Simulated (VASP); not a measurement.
Runs of VASP 6.6.1 on BaTiO3. The structure is that of space group Pm-3m (No. 221), or close to it. The cells are those of the table. 

```tsv
cell	gap on the mesh (eV)	pressure (GPa)
a = 4.140, b = 3.989, c = 3.989 Å, 5 atoms	(a)	-0.5
a = 4.027 Å, 5 atoms	1.71	0.5
a = 3.864 Å, 5 atoms	1.95	(b)
a = 4.019, b = 4.019, c = 4.100 Å, 5 atoms	1.65	(c)
```

Alike in all rows: task single point; level PBE; potentials or basis VASP PAW PBE potentials, release 64 (Ba_sv, Ti_sv, O_h); no spin polarisation; k mesh 8 × 8 × 8; cutoff (eV) 1340; smearing gaussian 0.02 eV.

Estimate the missing entries.

(a) 1.63; (b) 27.5; (c) -1.6.

Caveats: spin-orbit coupling is left out, which moves the levels of the heavy elements; the stress differs along the axes, from -5 to 2 GPa (at least some runs); the cell stands under pressure (at least some runs).

A k mesh can miss the band edges, and the runs leave out spin-orbit coupling on Ba.

Run times: 4 timed runs behind this (PBE single point; inputs of 5 atoms) needed 3.2 to 7.4 min of wall time each, on one MPI rank of various AMD EPYC and Intel Xeon processors. Launch command: `mpirun -np 1 vasp_std > vasp.out`. The hosts were shared with other jobs, which can slow a run.
